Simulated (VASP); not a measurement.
# AlAs (zincblende type) (F-43m) in VASP: relaxation of cell and atoms with LDA

Aim: the relaxation of cell and atoms of AlAs (zincblende type) with LDA.

All numbers are computed with VASP 6.6.1; they aren't measurements. Logs are shortened: lines on timing, memory, paths and dates and some standing lists are left out, and cuts for length are marked.

### 1 The cell of the first run

It takes space group F-43m (No. 216, cubic). Conventional cell: a = 5.786 Å, b = 5.786 Å, c = 5.786 Å, α = 90.00°, β = 90.00°, γ = 90.00°. Within 3.3 Å of Al (site symmetry -43m) lie 4 As at 2.51 Å. As (site symmetry -43m) has 4 Al at 2.51 Å within 3.3 Å.

### 2 Relaxation of cell and atoms, LDA

Contents of INCAR:

```
SYSTEM = AlAs
ALGO     = Normal         ! electronic algorithm
EDIFF    = 1E-7           ! SCF threshold, eV
EDIFFG   = -0.005         ! ionic threshold
ENCUT    = 510            ! plane-wave cutoff, eV
GGA      = CA             ! functional
GGA_COMPAT= .FALSE.      
IBRION   = 2              ! ionic algorithm
ISIF     = 3              ! what is computed and relaxed
ISMEAR   = -1             ! smearing method
LASPH    = .TRUE.         ! aspherical terms in the spheres
LCHARG   = .FALSE.        ! write CHGCAR
LREAL    = .FALSE.        ! projectors in reciprocal space
LWAVE    = .FALSE.        ! write WAVECAR
NELM     = 120            ! most SCF steps
NELMIN   = 4            
NSW      = 60             ! ionic steps
PREC     = Accurate       ! precision mode
SIGMA    = 0.02           ! smearing width, eV
```

Contents of KPOINTS:

```
k-points
0
G
  10 10 10
  0 0 0
```

Contents of POSCAR:

```
AlAs
1.0
    0.0000000000      2.8929697660      2.8929697660
    2.8929697660      0.0000000000      2.8929697660
    2.8929697660      2.8929697660      0.0000000000
Al As
1 1
Direct
    0.0000000000      0.0000000000      0.0000000000
    0.2500000000      0.2500000000      0.2500000000
```

Potentials or basis: VASP PAW LDA potentials, release 64 (Al, As_d).

Command:

```
> cat potpaw_LDA.64/Al/POTCAR potpaw_LDA.64/As_d/POTCAR > POTCAR
> mpirun -np 1 vasp_std > vasp.out
```

OUTCAR:

```text
SYSTEM = AlAs
   EDIFF = 1E-7
   EDIFFG = -0.005
   ENCUT = 510
   GGA = CA
   IBRION = 2
   ISIF = 3
   ISMEAR = -1
   LASPH = .TRUE.
   LREAL = .FALSE.
   NELM = 120
   NELMIN = 4
   NSW = 60
   PREC = Accurate

 ion  position               nearest neighbor table
   1  0.000  0.000  0.000-   2 2.51   2 2.51   2 2.51   2 2.51
   2  0.250  0.250  0.250-   1 2.51   1 2.51   1 2.51   1 2.51

  LATTYP: Found a face centered cubic cell.
 ALAT       =     5.7859395320

  Lattice vectors:

 A1 = (   0.0000000000,   2.8929697660,   2.8929697660)
 A2 = (   2.8929697660,   0.0000000000,   2.8929697660)
 A3 = (   2.8929697660,   2.8929697660,   0.0000000000)

Analysis of symmetry for initial positions (statically):
=====================================================================
 Subroutine PRICEL returns:
 Original cell was already a primitive cell.

 Routine SETGRP: Setting up the symmetry group for a
 face centered cubic supercell.

 Subroutine GETGRP returns: Found 24 space group operations
 (whereof 24 operations were pure point group operations)
 out of a pool of 48 trial point group operations.

The static configuration has the point symmetry T_d .

Analysis of symmetry for dynamics (positions and initial velocities):
=====================================================================
 Subroutine PRICEL returns:
 Original cell was already a primitive cell.

 Routine SETGRP: Setting up the symmetry group for a
 face centered cubic supercell.

 Subroutine GETGRP returns: Found 24 space group operations
 (whereof 24 operations were pure point group operations)
 out of a pool of 48 trial point group operations.

The dynamic configuration has the point symmetry T_d .

 Subroutine INISYM returns: Found 24 space group operations
 (whereof 24 operations are pure point group operations),
 and found     1 'primitive' translations

----------------------------------------------------------------------------------------

                                     Primitive cell

  volume of cell :      48.4241

  direct lattice vectors                    reciprocal lattice vectors
     0.000000000  2.892969766  2.892969766    -0.172832778  0.172832778  0.172832778
     2.892969766  0.000000000  2.892969766     0.172832778 -0.172832778  0.172832778
     2.892969766  2.892969766  0.000000000     0.172832778  0.172832778 -0.172832778

  length of vectors
     4.091277079  4.091277079  4.091277079     0.299355152  0.299355152  0.299355152

  position of ions in fractional coordinates (direct lattice)
     0.000000000  0.000000000  0.000000000
     0.250000000  0.250000000  0.250000000

  ion indices of the primitive-cell ions
   primitive index   ion index
                 1           1
                 2           2

----------------------------------------------------------------------------------------

 KPOINTS: k-points

Automatic generation of k-mesh.
 Grid dimensions read from file:
 generate k-points for:   10   10   10

 Generating k-lattice:

  Cartesian coordinates                     Fractional coordinates (reciprocal lattice)
    -0.017283278  0.017283278  0.017283278     0.100000000  0.000000000  0.000000000
     0.017283278 -0.017283278  0.017283278     0.000000000  0.100000000  0.000000000
     0.017283278  0.017283278 -0.017283278     0.000000000  0.000000000  0.100000000

  Length of vectors
     0.029935515  0.029935515  0.029935515

  Shift w.r.t. Gamma in fractional coordinates (k-lattice)
     0.000000000  0.000000000  0.000000000

 Subroutine IBZKPT returns following result:
 ===========================================

 Found     47 irreducible k-points:

 Following reciprocal coordinates:
            Coordinates               Weight
  0.000000  0.000000  0.000000      1.000000
  0.100000  0.000000  0.000000      8.000000
  0.200000  0.000000  0.000000      8.000000
  0.300000  0.000000  0.000000      8.000000
  0.400000  0.000000  0.000000      8.000000
  0.500000  0.000000  0.000000      4.000000
[... 16 lines left out ...]
  0.300000  0.300000  0.000000      6.000000
  0.400000  0.300000  0.000000     24.000000
 [... further k-points ...]
   k-points           NKPTS =     47   k-points in BZ     NKDIM =     47   number of bands    NBANDS=     13
   number of dos      NEDOS =    301   number of ions     NIONS =      2
   total plane-waves  NPLWV =  27000
   dimension x,y,z NGX =    30 NGY =   30 NGZ =   30
   dimension x,y,z NGXF=    60 NGYF=   60 NGZF=   60
   ions per type =               1   1
   NGX,Y,Z   is equivalent  to a cutoff of  12.19, 12.19, 12.19 a.u.
   NGXF,Y,Z  is equivalent  to a cutoff of  24.38, 24.38, 24.38 a.u.
 SYSTEM =  AlAs
   PREC   = accura    normal or accurate (medium, high low for compatibility)
   ISTART =      0    job   : 0-new  1-cont  2-samecut
   ICHARG =      2    charge: 1-file 2-atom 10-const
   ISPIN  =      1    spin polarized calculation?
   LNONCOLLINEAR =      F non collinear calculations
   LSORBIT =      F    spin-orbit coupling
   LASPH  =      T    aspherical Exc in radial PAW
   ENCUT  =  510.0 eV  37.48 Ry    6.12 a.u.   7.53  7.53  7.53*2*pi/ulx,y,z
   NELM   =    120;   NELMIN=  4; NELMDL= -5     # of ELM steps
   EDIFF  = 0.1E-06   stopping-criterion for ELM
   LREAL  =      F    real-space projection
   EDIFFG = -.5E-02   stopping-criterion for IOM
   NSW    =     60    number of steps for IOM
   IBRION =      2    ionic relax: 0-MD 1-quasi-New 2-CG
   NFREE  =      1    steps in history (QN), initial steepest desc. (CG)
   ISIF   =      3    stress and relaxation
   ISYM   =      2    0-nonsym 1-usesym 2-fastsym
   POTIM  = 0.5000    time-step for ionic-motion
   TEBEG  =    0.0;   TEEND  =   0.0 temperature during run
   PSTRESS=    0.0 pullay stress
   NELECT =      18.0000    total number of electrons
   NUPDOWN=      -1.0000    fix difference up-down
   EMIN   =  10.00;   EMAX   =-10.00  energy-range for DOS
   EFERMI =   0.00;   METHOD = LEGACY
   ISMEAR =    -1;   SIGMA  =   0.02  broadening in eV -4-tet -1-fermi 0-gaus
   EFERMI_NEDOS =   21; number of points for ismear=-14 and -15
   IALGO  =     38    algorithm
   IMIX   =      4    mixing-type and parameters
     AMIX     =   0.40;   BMIX     =  1.00
     AMIX_MAG =   1.60;   BMIX_MAG =  1.00
  volume/ion in A,a.u.               =      24.21       163.39
  Fermi-wavevector in a.u.,A,eV,Ry     =   1.177096  2.224388 18.851610  1.385554
  Thomas-Fermi vector in A             =   2.313448
   LORBIT       =      0    0 simple, 1 ext, 2 COOP (PROOUT), +10 PAW based schemes
   GGA     = CA    functional components
   LHFCALC =     F    Hartree Fock is set to
   AEXX    =    0.0000 exact exchange contribution
   IVDW    =     0    specifies the selected vdW correction
   LEPSILON=     F    determine dielectric tensor
   LRPA    =     F    only Hartree local field effects (RPA)
 conjugate gradient relaxation of ions
 non-spin polarized calculation
  energy-cutoff  :      510.00
  volume of cell :       48.42
 maximum number of plane-waves:      1295
   NGX = 15   NGY = 15   NGZ = 15

--------------------------------------- Ionic step        1  -------------------------------------------

 number of electron      17.9999990 magnetization

 Free energy of the ion-electron system (eV)
  ---------------------------------------------------
  ext. energy  EPLUGINS =         0.00000000
  ---------------------------------------------------
  free energy    TOTEN  =       -10.46564114 eV

  energy without entropy =      -10.46564114  energy(sigma->0) =      -10.46564114

------------------------ aborting loop because EDIFF is reached ----------------------------------------

  FORCE on cell =-STRESS in cart. coord.  units (eV):
  Direction    XX          YY          ZZ          XY          YZ          ZX
  --------------------------------------------------------------------------------------
  -------------------------------------------------------------------------------------
  Total       -1.5526089     -1.5526089     -1.5526089      0.0000000     -0.0000000      0.0000000
  in kB      -51.3701654    -51.3701654    -51.3701654      0.0000000     -0.0000000      0.0000000
  external PRESSURE =     -51.3701654 kB  Pullay stress =       0.0000000 kB
[... 21 lines left out ...]
  energy  without entropy=      -10.4656411440  energy(sigma->0) =      -10.46564114

--------------------------------------- Ionic step        2  -------------------------------------------

 number of electron      17.9999995 magnetization

 E-fermi :   3.7999     XC(G=0):  -9.8757

 val. band max:        3.3554653447   @ k =   0.0000   0.0000   0.0000
 cond. band min:       4.6199396243   @ k =   0.5000   0.5000   0.0000
 fundamental gap:      1.2644742797
 Fermi energy:         3.7998830657

 k-point     1 :       0.0000    0.0000    0.0000
  band No.  band energies     occupation
      1     -31.1669      2.00000
      2     -31.1669      2.00000
      3     -31.1669      2.00000
      4     -31.1532      2.00000
      5     -31.1532      2.00000
      6      -8.8210      2.00000
      7       3.3555      2.00000
      8       3.3555      2.00000
      9       3.3555      2.00000
     10       5.6210      0.00000
     11       7.6989      0.00000
     12       7.6989      0.00000
     13       7.6989      0.00000
[... 473 lines left out ...]
  energy  without entropy=      -10.5304265641  energy(sigma->0) =      -10.53042656

--------------------------------------- Ionic step        5  -------------------------------------------

 number of electron      18.0000016 magnetization

 Free energy of the ion-electron system (eV)
  ---------------------------------------------------
  ext. energy  EPLUGINS =         0.00000000
  ---------------------------------------------------
  free energy    TOTEN  =       -10.53045240 eV

  energy without entropy =      -10.53045240  energy(sigma->0) =      -10.53045240

 E-fermi :   3.4865     XC(G=0):  -9.7319

 val. band max:        3.0824001148   @ k =   0.0000   0.0000   0.0000
 cond. band min:       4.4061513163   @ k =   0.5000   0.5000   0.0000
 fundamental gap:      1.3237512015
 Fermi energy:         3.4865073743

 k-point     1 :       0.0000    0.0000    0.0000
  band No.  band energies     occupation
      1     -31.4400      2.00000
      2     -31.4400      2.00000
      3     -31.4400      2.00000
      4     -31.4278      2.00000
      5     -31.4278      2.00000
      6      -8.8970      2.00000
      7       3.0824      2.00000
      8       3.0824      2.00000
      9       3.0824      2.00000
     10       5.0742      0.00000
     11       7.3661      0.00000
     12       7.3661      0.00000
     13       7.3661      0.00000
[... 397 lines left out ...]
  FREE ENERGIE OF THE ION-ELECTRON SYSTEM (eV)
  ---------------------------------------------------
  free  energy   TOTEN  =       -10.5304523961 eV

  energy  without entropy=      -10.5304523961  energy(sigma->0) =      -10.53045240

 reached required accuracy - stopping structural energy minimisation
```

It took 83 s on 1 thread of Intel Xeon Platinum 8259CL at 2.50GHz (Skylake/Cascade Lake), shared host; peak memory 0.17 GiB.

What came out:

```
Free energy                           : -10.5305 eV
Relaxed volume                        : 22.34 Å³/atom
Relaxed cell                          : a = 3.983 Å, b = 3.983 Å, c = 3.983 Å, α = 60.00°, β = 60.00°, γ = 60.00°
Space group after relaxing (to 0.1 Å) : F-43m (No. 216)
Energy gained by relaxing             : 32.4 meV/atom
Ionic steps                           : 5
Pressure after relaxing               : 0.0 GPa
Band gap on the k mesh                : 1.32 eV (least direct gap 1.99 eV)
```

The path:
```tsv
step	energy change (eV)	largest force (eV/Å)	pressure (GPa)	volume (Å³)
1	0.0000	0.0000	-5.14	48.42
2	-0.0526	0.0000	2.76	43.18
3	-0.0648	0.0000	-0.08	44.66
4	-0.0648	0.0000	0.11	44.59
5	-0.0648	0.0000	-0.02	44.68
```

Final structure:
```
Al As
1.0
     0.00000    2.81647    2.81647
     2.81647    0.00000    2.81647
     2.81647    2.81647    0.00000
Al As
1 1
Direct
  0.00000 0.00000 0.00000
  0.25000 0.25000 0.25000
```

Levels at points of the mesh, in eV from the valence-band top:
```tsv
k point	band 7	band 8	band 9	band 10	band 11	band 12
(0.00, 0.00, 0.00)	0.00	0.00	0.00	1.99	4.28	4.28
(0.50, 0.00, 0.00)	-5.65	-0.83	-0.83	2.08	4.66	4.66
(0.50, 0.50, 0.00)	-5.49	-2.20	-2.20	1.32	2.21	10.32
```

A k mesh can miss the band edges.
